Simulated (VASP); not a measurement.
Write the native input for VASP 6.6.1 that does the following.

- Task: single point
- Functional: LDA
- Potentials or basis: VASP PAW LDA potentials, release 64 (Y_sv, Sb)
- Cutoff: 520 eV
- k mesh: 8 × 8 × 8
- Occupations: fermi-dirac, width 0.3 eV
- Spin: no spin polarisation
- Dipole correction: no
- Further INCAR settings: ALGO = Normal; EDIFF = 1e-07; NBANDS = 15

The structure of YSb lies in POSCAR:

```
YSb
1.0
    0.0193975092      3.0355354211      2.9965520604
    3.0355354211      0.0193975092      2.9965520604
    3.0948711555      3.0948711555     -0.0399382252
Y Sb
1 1
Direct
    0.5000000000      0.5000000000      0.5000000000
    0.0000000000      0.0000000000      0.0000000000
```

One way to write it, as run:

INCAR

```
PREC     = Accurate       # precision mode
ENCUT    = 520            # plane-wave cutoff, eV
EDIFF    = 1E-7           # SCF threshold, eV
ISMEAR   = -1             # smearing method
SIGMA    = 0.3            # smearing width, eV
LREAL    = F              # projectors in reciprocal space
LASPH    = T              # aspherical terms in the spheres
NELM     = 100            # most SCF steps
ALGO     = Normal         # electronic algorithm
ISIF     = 2              # what is computed and relaxed
LWAVE    = F              # write WAVECAR
LCHARG   = F              # write CHGCAR
GGA      = CA             # functional
NBANDS   = 15             # bands
```

KPOINTS

```
Automatic mesh
0
Gamma
  8 8 8
```

Potentials or basis: VASP PAW LDA potentials, release 64 (Y_sv, Sb).

Run with:

```bash
$ cat potpaw_LDA.64/Y_sv/POTCAR potpaw_LDA.64/Sb/POTCAR > POTCAR
$ mpirun -np 1 vasp_std > vasp.out
```

Results of the run:

The pressure is -0.6 GPa. The band gap on the k mesh is zero (band 8 reaches 6.29 eV, above the bottom of band 9 at 4.82 eV).

Caveat: spin-orbit coupling is left out, which moves the levels of the heavy elements.

Wall time 110 s on 1 thread of Intel(R) Xeon(R) Platinum 8488C (Sapphire Rapids), on a shared host, peak memory 0.28 GiB.
